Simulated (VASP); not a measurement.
# Bi (I4_1/amd) in VASP: further runs

Bi is run at these levels: PBEsol; tasks: single point.

All numbers are computed with VASP 6.6.1; they aren't measurements. Logs are shortened: lines on timing, memory, paths and dates and some standing lists are left out, and cuts for length are marked.

### Step 1. The cell of the first run

It takes space group I4_1/amd (No. 141, tetragonal). Conventional cell: a = 4.665 Å, b = 4.665 Å, c = 2.494 Å, α = 90.00°, β = 90.00°, γ = 90.00°. Bi (site symmetry -4m2) has 10 Bi at 2.41 to 2.99 Å within 3.2 Å.

### Step 2. Single point, PBEsol

Contents of INCAR:

```
SYSTEM = Bi
  PREC = Accurate
  ENCUT = 520
  EDIFF = 1E-6
  ISMEAR = -1
  SIGMA = 0.08
  LREAL = .FALSE.
  LASPH = .TRUE.
  NELM = 100
  ALGO = Normal
  ISIF = 2
  LWAVE = .FALSE.
  LCHARG = .FALSE.
  GGA = PS
  NBANDS = 22
```

Contents of KPOINTS:

```
regular mesh
0
G
  17 17 17
  0 0 0
```

Contents of POSCAR:

```
Bi
1.0
   -2.3324235044      2.3324235044      1.2470755786
    2.3324235044     -2.3324235044      1.2470755786
    2.3324235044      2.3324235044     -1.2470755786
Bi
2
Direct
   -0.3750000000     -0.1250000000     -0.2500000000
    0.3750000000      0.1250000000      0.2500000000
```

Potentials or basis: VASP PAW PBE potentials, release 64 (Bi_d).

The run is started by

```sh
$ cat potpaw_PBE.64/Bi_d/POTCAR > POTCAR
$ mpirun -np 1 vasp_std > vasp.out
```

OUTCAR:

```text
SYSTEM = Bi
   PREC = Accurate
   ENCUT = 520
   EDIFF = 1E-6
   ISMEAR = -1
   LREAL = .FALSE.
   LASPH = .TRUE.
   NELM = 100
   ISIF = 2
   GGA = PS

 ion  position               nearest neighbor table
   1  0.625  0.875  0.750-   2 2.41   2 2.41   2 2.41   2 2.41   2 2.99   2 2.99   2 2.99   2 2.99
                             2 3.89   2 3.89
   2  0.375  0.125  0.250-   1 2.41   1 2.41   1 2.41   1 2.41   1 2.99   1 2.99   1 2.99   1 2.99
                             1 3.89   1 3.89

  LATTYP: Found a body centered tetragonal cell.
 ALAT       =     4.6648470088
 C/A-ratio  =     0.5346694441

  Lattice vectors:

 A1 = (  -2.3324235044,   2.3324235044,   1.2470755786)
 A2 = (   2.3324235044,  -2.3324235044,   1.2470755786)
 A3 = (   2.3324235044,   2.3324235044,  -1.2470755786)

Analysis of symmetry for initial positions (statically):
=====================================================================
 Subroutine PRICEL returns:
 Original cell was already a primitive cell.

 Routine SETGRP: Setting up the symmetry group for a
 body centered tetragonal supercell.

 Subroutine GETGRP returns: Found 16 space group operations
 (whereof  4 operations were pure point group operations)
 out of a pool of 16 trial point group operations.

The static configuration has the point symmetry C_2h.
 The point group associated with its full space group is D_4h.

Analysis of symmetry for dynamics (positions and initial velocities):
=====================================================================
 Subroutine PRICEL returns:
 Original cell was already a primitive cell.

 Routine SETGRP: Setting up the symmetry group for a
 body centered tetragonal supercell.

 Subroutine GETGRP returns: Found 16 space group operations
 (whereof  4 operations were pure point group operations)
 out of a pool of 16 trial point group operations.

The dynamic configuration has the point symmetry C_2h.
 The point group associated with its full space group is D_4h.

 Subroutine INISYM returns: Found 16 space group operations
 (whereof  4 operations are pure point group operations),
 and found     1 'primitive' translations

----------------------------------------------------------------------------------------

                                     Primitive cell

  volume of cell :      27.1374

  direct lattice vectors                    reciprocal lattice vectors
    -2.332423504  2.332423504  1.247075579     0.000000000  0.214369303  0.400938009
     2.332423504 -2.332423504  1.247075579     0.214369303  0.000000000  0.400938009
     2.332423504  2.332423504 -1.247075579     0.214369303  0.214369303  0.000000000

  length of vectors
     3.526414086  3.526414086  3.526414086     0.454648749  0.454648749  0.303163975

  position of ions in fractional coordinates (direct lattice)
     0.625000000  0.875000000  0.750000000
     0.375000000  0.125000000  0.250000000

  ion indices of the primitive-cell ions
   primitive index   ion index
                 1           1
                 2           2

----------------------------------------------------------------------------------------

 KPOINTS: regular mesh

Automatic generation of k-mesh.
 Grid dimensions read from file:
 generate k-points for:   17   17   17

 Generating k-lattice:

  Cartesian coordinates                     Fractional coordinates (reciprocal lattice)
     0.000000000  0.012609959  0.023584589     0.058823529  0.000000000  0.000000000
     0.012609959  0.000000000  0.023584589     0.000000000  0.058823529  0.000000000
     0.012609959  0.012609959  0.000000000     0.000000000  0.000000000  0.058823529

  Length of vectors
     0.026744044  0.026744044  0.017833175

  Shift w.r.t. Gamma in fractional coordinates (k-lattice)
     0.000000000  0.000000000  0.000000000

 Subroutine IBZKPT returns following result:
 ===========================================

 Found    405 irreducible k-points:

 Following reciprocal coordinates:
            Coordinates               Weight
  0.000000  0.000000  0.000000      1.000000
  0.058824 -0.000000  0.000000      8.000000
  0.117647 -0.000000  0.000000      8.000000
  0.176471 -0.000000  0.000000      8.000000
  0.235294 -0.000000  0.000000      8.000000
  0.294118 -0.000000  0.000000      8.000000
[... 16 lines left out ...]
 -0.176471  0.058824  0.000000     16.000000
 -0.117647  0.058824  0.000000     16.000000
 [... further k-points ...]
   k-points           NKPTS =    405   k-points in BZ     NKDIM =    405   number of bands    NBANDS=     22
   number of dos      NEDOS =    301   number of ions     NIONS =      2
   total plane-waves  NPLWV =  21952
   dimension x,y,z NGX =    28 NGY =   28 NGZ =   28
   dimension x,y,z NGXF=    56 NGYF=   56 NGZF=   56
   ions per type =               2
   NGX,Y,Z   is equivalent  to a cutoff of  13.20, 13.20, 13.20 a.u.
   NGXF,Y,Z  is equivalent  to a cutoff of  26.40, 26.40, 26.40 a.u.
 SYSTEM =  Bi
   PREC   = accura    normal or accurate (medium, high low for compatibility)
   ISTART =      0    job   : 0-new  1-cont  2-samecut
   ICHARG =      2    charge: 1-file 2-atom 10-const
   ISPIN  =      1    spin polarized calculation?
   LNONCOLLINEAR =      F non collinear calculations
   LSORBIT =      F    spin-orbit coupling
   LASPH  =      T    aspherical Exc in radial PAW
   ENCUT  =  520.0 eV  38.22 Ry    6.18 a.u.   6.56  6.56  6.56*2*pi/ulx,y,z
   NELM   =    100;   NELMIN=  2; NELMDL= -5     # of ELM steps
   EDIFF  = 0.1E-05   stopping-criterion for ELM
   LREAL  =      F    real-space projection
   EDIFFG = 0.1E-04   stopping-criterion for IOM
   NSW    =      0    number of steps for IOM
   IBRION =     -1    ionic relax: 0-MD 1-quasi-New 2-CG
   NFREE  =      0    steps in history (QN), initial steepest desc. (CG)
   ISIF   =      2    stress and relaxation
   ISYM   =      2    0-nonsym 1-usesym 2-fastsym
   POTIM  = 0.5000    time-step for ionic-motion
   TEBEG  =    0.0;   TEEND  =   0.0 temperature during run
   PSTRESS=    0.0 pullay stress
   NELECT =      30.0000    total number of electrons
   NUPDOWN=      -1.0000    fix difference up-down
   EMIN   =  10.00;   EMAX   =-10.00  energy-range for DOS
   EFERMI =   0.00;   METHOD = LEGACY
   ISMEAR =    -1;   SIGMA  =   0.08  broadening in eV -4-tet -1-fermi 0-gaus
   EFERMI_NEDOS =   21; number of points for ismear=-14 and -15
   IALGO  =     38    algorithm
   IMIX   =      4    mixing-type and parameters
     AMIX     =   0.40;   BMIX     =  1.00
     AMIX_MAG =   1.60;   BMIX_MAG =  1.00
  volume/ion in A,a.u.               =      13.57        91.57
  Fermi-wavevector in a.u.,A,eV,Ry     =   1.692750  3.198833 38.986150  2.865401
  Thomas-Fermi vector in A             =   2.774280
   LORBIT       =      0    0 simple, 1 ext, 2 COOP (PROOUT), +10 PAW based schemes
   GGA     = PS    functional components
   LHFCALC =     F    Hartree Fock is set to
   AEXX    =    0.0000 exact exchange contribution
   IVDW    =     0    specifies the selected vdW correction
   LEPSILON=     F    determine dielectric tensor
   LRPA    =     F    only Hartree local field effects (RPA)
 non-spin polarized calculation
  energy-cutoff  :      520.00
  volume of cell :       27.14
 maximum number of plane-waves:       753
   NGX = 13   NGY = 13   NGZ = 13

 number of electron      30.0000003 magnetization

 Free energy of the ion-electron system (eV)
  ---------------------------------------------------
  ext. energy  EPLUGINS =         0.00000000
  ---------------------------------------------------
  free energy    TOTEN  =        10.29573607 eV

  energy without entropy =       10.31331885  energy(sigma->0) =       10.30452746

 E-fermi :  24.5575     XC(G=0): -15.0053

 val. band max:       24.5532542269   @ k =  -0.4706   0.4118   0.0000
 cond. band min:      24.5609039623   @ k =  -0.1176  -0.3529   0.0588
 fundamental gap:      0.0076497354
 Fermi energy:        24.5575209632

 k-point     1 :       0.0000    0.0000    0.0000
  band No.  band energies     occupation
      1      -4.0092      2.00000
      2      -3.3934      2.00000
      3      -3.2824      2.00000
      4      -3.2151      2.00000
      5      -1.2349      2.00000
      6      -1.2349      2.00000
[... 14 lines left out ...]
     21      34.9280      0.00000
     22      34.9704      0.00000

 k-point     2 :       0.0588   -0.0000    0.0000
  band No.  band energies     occupation
      1      -3.9924      2.00000
      2      -3.3624      2.00000
      3      -3.2204      2.00000
      4      -3.1225      2.00000
      5      -1.3461      2.00000
      6      -1.3418      2.00000
[... 14 lines left out ...]
     21      33.8696      0.00000
     22      36.7799      0.00000

 k-point     3 :       0.1176   -0.0000    0.0000
  band No.  band energies     occupation
      1      -3.9389      2.00000
      2      -3.2728      2.00000
      3      -3.0536      2.00000
      4      -2.8664      2.00000
      5      -1.5550      2.00000
      6      -1.5135      2.00000
[... 14 lines left out ...]
     21      32.6573      0.00000
     22      37.5668      0.00000

 k-point     4 :       0.1765   -0.0000    0.0000
  band No.  band energies     occupation
      1      -3.8504      2.00000
      2      -3.1370      2.00000
      3      -2.8466      2.00000
      4      -2.5115      2.00000
      5      -1.8090      2.00000
      6      -1.6408      2.00000
[... 14 lines left out ...]
     21      31.6493      0.00000
     22      37.3119      0.00000

 k-point     5 :       0.2353   -0.0000    0.0000
  band No.  band energies     occupation
      1      -3.7424      2.00000
      2      -2.9807      2.00000
      3      -2.7162      2.00000
      4      -2.2175      2.00000
      5      -2.0615      2.00000
      6      -1.6102      2.00000
[... 417 lines left out ...]
 k-point    22 :      -0.2353    0.0588    0.0000
  band No.  band energies     occupation
      1      -3.7813      2.00000
      2      -3.0539      2.00000
      3      -2.8804      2.00000
      4      -2.5718      2.00000
      5      -1.7762      2.00000
      6      -1.5479      2.00000
[... 14 lines left out ...]
     21      32.4592      0.00000
     22      37.3672      0.00000

 k-point    23 :      -0.1765    0.0588    0.0000
  band No.  band energies     occupation
      1      -3.8799      2.00000
      2      -3.2028      2.00000
      3      -3.0733      2.00000
      4      -2.8988      2.00000
      5      -1.5418      2.00000
      6      -1.4623      2.00000
[... 14 lines left out ...]
     21      33.4567      0.00000
     22      37.6730      0.00000

 k-point    24 :      -0.1176    0.0588    0.0000
  band No.  band energies     occupation
      1      -3.9501      2.00000
      2      -3.3127      2.00000
      3      -3.2320      2.00000
      4      -3.1394      2.00000
      5      -1.3502      2.00000
      6      -1.3175      2.00000
[... 14 lines left out ...]
     21      34.5982      0.00000
     22      36.8875      0.00000

 [... further k-points ...]

------------------------ aborting loop because EDIFF is reached ----------------------------------------

  FORCE on cell =-STRESS in cart. coord.  units (eV):
  Direction    XX          YY          ZZ          XY          YZ          ZX
  --------------------------------------------------------------------------------------
  -------------------------------------------------------------------------------------
  Total       61.0798832     61.0798832     61.0309745      0.0000000      0.0000000     -0.0000000
  in kB     3606.1284814   3606.1284814   3603.2409350      0.0000000      0.0000000     -0.0000000
  external PRESSURE =    3605.1659659 kB  Pullay stress =       0.0000000 kB

 VOLUME and BASIS-vectors are now :
 -----------------------------------------------------------------------------
  energy-cutoff  :      520.00
  volume of cell :       27.14
      direct lattice vectors                 reciprocal lattice vectors
    -2.332423504  2.332423504  1.247075579     0.000000000  0.214369303  0.400938009
     2.332423504 -2.332423504  1.247075579     0.214369303  0.000000000  0.400938009
     2.332423504  2.332423504 -1.247075579     0.214369303  0.214369303  0.000000000

 POSITION                                       TOTAL-FORCE (eV/Angst)
 -----------------------------------------------------------------------------------
      2.33242      1.16621      0.93531        -0.000000     -0.000000      0.000000
     -0.00000      1.16621      0.31177         0.000000      0.000000     -0.000000
 -----------------------------------------------------------------------------------
    total drift:                                0.000000      0.000000     -0.000000

  FREE ENERGIE OF THE ION-ELECTRON SYSTEM (eV)
  ---------------------------------------------------
  free  energy   TOTEN  =        10.2957360728 eV

  energy  without entropy=       10.3133188534  energy(sigma->0) =       10.30452746
```

It took 3.6 min on 1 thread of Intel Xeon 8481C, shared host; peak memory 0.31 GiB.

Results:

- Free energy: 10.2957 eV
- Pressure: 360.5 GPa
- Band gap on the k mesh: zero (bands 15 and 16 overlap by 8.69 eV)

Caveat: the cell stands under pressure; the PAW data sets were made with another functional, which shifts forces and pressure a little; spin-orbit coupling is left out, which moves the levels of the heavy elements.

### Step 3. Single point, PBEsol

Contents of INCAR:

```
PREC     = Accurate       # precision mode
ENCUT    = 520            # plane-wave cutoff, eV
EDIFF    = 1E-6           # SCF threshold, eV
ISMEAR   = -1             # smearing method
SIGMA    = 0.08           # smearing width, eV
LREAL    = False          # projectors in reciprocal space
LASPH    = True           # aspherical terms in the spheres
NELM     = 100            # most SCF steps
ALGO     = Normal         # electronic algorithm
ISIF     = 2              # what is computed and relaxed
LWAVE    = False          # write WAVECAR
LCHARG   = False          # write CHGCAR
GGA      = PS             # functional
NBANDS   = 22             # bands
```

Contents of KPOINTS:

```
Automatic mesh
0
Gamma
  17 17 17
```

Contents of POSCAR:

```
Bi
1.0
   -2.3321435067      2.3321435067      1.2469524106
    2.3321435067     -2.3321435067      1.2469524106
    2.3321435067      2.3321435067     -1.2469524106
Bi
2
Direct
   -0.3750000000     -0.1250000000     -0.2500000000
    0.3750000000      0.1250000000      0.2500000000
```

Potentials or basis: VASP PAW PBE potentials, release 64 (Bi_d).

The run is started by

```sh
$ cat potpaw_PBE.64/Bi_d/POTCAR > POTCAR
$ mpirun -np 1 vasp_std > vasp.out
```

It took 3.5 min on 1 thread of Intel Xeon 8481C, shared host; peak memory 0.3 GiB.

Results (log left out):

```yaml
Free_energy: 10.3165 eV
Pressure: 360.9 GPa
Band_gap_on_the_k_mesh: zero (bands 15 and 16 overlap by 8.69 eV)
```

Stress tensor (GPa, compression positive):
```
361.04   0.00   0.00
  0.00 361.04   0.00
  0.00   0.00 360.74
```

Levels at points of the mesh, in eV from the Fermi level:
| k point | band 13 | band 14 | band 15 | band 16 | band 17 | band 18 |
| --- | --- | --- | --- | --- | --- | --- |
| (0.00, 0.00, 0.00) | -8.72 | -7.35 | 0.24 | 4.71 | 4.71 | 9.63 |

Caveat: the cell stands under pressure; the PAW data sets were made with another functional, which shifts forces and pressure a little; spin-orbit coupling is left out, which moves the levels of the heavy elements.
